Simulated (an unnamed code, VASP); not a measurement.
Two plane-wave programs on Si

```
Si
1.0
     2.71547   -2.71547    0.00000
     2.71547    0.00000   -2.71547
     5.71962    5.71962    5.71962
Si
6
Direct
  0.66667 0.66667 0.51430
  0.00000 0.00000 0.19779
  0.33333 0.33333 0.83081
  0.66667 0.66667 0.75168
  0.00000 0.00000 0.43517
  0.33333 0.33333 0.11866
```

Alike in both runs: task single point; functional r2SCAN; k mesh 8 × 8 × 3; occupations gaussian, width 0.05 eV; no spin polarisation.

|  | VASP | unnamed code |
| --- | --- | --- |
| version | VASP 6.6.1 | unnamed code |
| potentials or method | VASP PAW PBE potentials, release 64 (Si) | scalar-relativistic, plane waves, PAW |
| plane-wave cutoff (eV) | 520 | 500 |
| valence electrons in the cell | 24 | 24 |

The unnamed code gave:

```
gap on the k mesh at the Fermi level (eV)                     : 0.63
least direct gap on the mesh (eV)                             : 1.64
pressure (GPa)                                                : -1.8
traceless stress, the component that is largest in VASP (GPa) : -2.23
rms of the force components (eV/Å)                            : 0.506
```

Question: Which values does VASP return?

Answer: gap on the k mesh at the Fermi level (eV): 0.64; least direct gap on the mesh (eV): 1.65; pressure (GPa): -2.1; traceless stress, the component that is largest in VASP (GPa): -2.24; rms of the force components (eV/Å): 0.502.

VASP's potentials were made for PBE, not for r2SCAN. Atom by atom the forces differ by 0.005 eV/Å (rms over components).

Time and hardware:

|  | VASP | unnamed code |
| --- | --- | --- |
| wall time | not given | 6.6 s |
| run on | 1 core | 2 threads |
| processor | Intel Xeon 8259CL | Arm Neoverse V1 |
| launch command | `mpirun -np 1 vasp_std > vasp.out` | `dft run input.yaml --threads 2 --pin off --max-ram 5120MiB --backend cpu --events-out ev --progress --plain --runs-dir out` |

Each run was timed once on a shared host, so it is rough. A run may also have computed things that aren't shown. The unnamed code was a development build.
